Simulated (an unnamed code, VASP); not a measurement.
**MgCd5O6: VASP beside the unnamed code**

The input INCAR:

```
SYSTEM = MgCd5O6
PREC = Accurate ; ENCUT = 520
EDIFF = 1E-6 ; ISMEAR = 0
SIGMA = 0.1 ; LREAL = .FALSE.
LASPH = .TRUE. ; NELM = 150
ALGO = Normal ; ISIF = 2
LWAVE = .FALSE. ; LCHARG = .FALSE.
ISPIN = 2 ; MAGMOM = 0 0 0 0 0 0 1 1 1 1 1 1
LORBIT = 11 ; GGA = PE
NBANDS = 65 ; KPAR = 4
```

Contents of KPOINTS:

```
regular mesh
0
G
  6 6 2
  0 0 0
```

POSCAR

```
MgCd5O6
1.0
    3.3287903000      0.0000000000      0.0000000000
    0.0000000000      3.3287903000      0.0000000000
    0.0000000000      0.0000000000     14.1065272000
Mg Cd O
1 5 6
Direct
    0.5000000000      0.5000000000      0.5000000000
    0.0000000000      0.0000000000      0.6603360000
    0.5000000000      0.5000000000      0.8276890000
    0.0000000000      0.0000000000      0.0000000000
    0.5000000000      0.5000000000      0.1723110000
    0.0000000000      0.0000000000      0.3396640000
    0.0000000000      0.0000000000      0.8292420000
    0.5000000000      0.5000000000      0.0000000000
    0.0000000000      0.0000000000      0.1707580000
    0.5000000000      0.5000000000      0.3474780000
    0.0000000000      0.0000000000      0.5000000000
    0.5000000000      0.5000000000      0.6525220000
```

Input for the unnamed code:

```yaml
crystal:
  lattice:
    - [3.3287903, 0.0, 0.0]
    - [0.0, 3.3287903, 0.0]
    - [0.0, 0.0, 14.1065272]
  atoms:
    - { symbol: Mg, position: [0.5, 0.5, 0.5] }
    - { symbol: Cd, position: [0.0, 0.0, 0.660336] }
    - { symbol: Cd, position: [0.5, 0.5, 0.827689] }
    - { symbol: Cd, position: [0.0, 0.0, 0.0] }
    - { symbol: Cd, position: [0.5, 0.5, 0.172311] }
    - { symbol: Cd, position: [0.0, 0.0, 0.339664] }
    - { symbol: O, position: [0.0, 0.0, 0.829242], spin: 1.0 }
    - { symbol: O, position: [0.5, 0.5, 0.0], spin: 1.0 }
    - { symbol: O, position: [0.0, 0.0, 0.170758], spin: 1.0 }
    - { symbol: O, position: [0.5, 0.5, 0.347478], spin: 1.0 }
    - { symbol: O, position: [0.0, 0.0, 0.5], spin: 1.0 }
    - { symbol: O, position: [0.5, 0.5, 0.652522], spin: 1.0 }
basis:
  ecutwfc: 420
kpoints:
  mp_grid: { grid: [6, 6, 2] }
hamiltonian:
  xc: pbe
scf:
  occupations: { method: gaussian, width: 0.1 }
  lower_state_search: "off"
output:
  forces: true
  stress: true
  eigenvalues: true
  populations: true
magnetization:
  spin_polarized: true
```

Alike in both runs: task single point; functional PBE; k mesh 6 × 6 × 2; occupations gaussian, width 0.1 eV; collinear spin.

|  | VASP | unnamed code |
| --- | --- | --- |
| version | VASP 6.6.1 | unnamed code |
| potentials or method | VASP PAW PBE potentials, release 64 (Mg, Cd, O) | scalar-relativistic, plane waves, PAW |
| plane-wave cutoff (eV) | 520 | 420 |
| valence electrons in the cell | 98 | 146 |

The unnamed code gave:

| Quantity | Value |
| --- | --- |
| gap on the k mesh at the Fermi level (eV) | none |
| pressure (GPa) | 0.0 |
| traceless stress, the component that is largest in VASP (GPa) | -0.10 |
| rms of the force components (eV/Å) | 0.005 |
| net moment per atom (μB) | 0.00 |

Q: Estimate VASP's values.

A: gap on the k mesh at the Fermi level (eV): none; pressure (GPa): 1.1; traceless stress, the component that is largest in VASP (GPa): -0.19; rms of the force components (eV/Å): 0.015; net moment per atom (μB): 0.00.

Atom by atom the forces differ by 0.012 eV/Å (rms over components). A gap of «none» marks a metal or a gap that the smearing closes. VASP's potentials hold 98 valence electrons a cell and the unnamed code's 146, so a difference there can come from the potentials and not from the codes. The unnamed code's warnings: seeded moment not kept.

Run times:

|  | VASP | unnamed code |
| --- | --- | --- |
| wall time | not given | 8.5 s |
| run on | 4 cores (one MPI rank each) | 4 threads |
| processor | Intel Xeon Platinum 8488C (Sapphire Rapids) | Intel Xeon 6975P-C (Granite Rapids) |
| launch command | `mpirun -np 4 vasp_std > vasp.out` | `dft run input.yaml --threads 4 --pin off --max-ram 8192MiB --backend cpu --events-out ev --progress --plain --runs-dir out` |

Each run was timed once on a host shared with other jobs, which can slow it. A time includes anything else that the run computed. The unnamed code was a development build. These times show the scale of the cost.
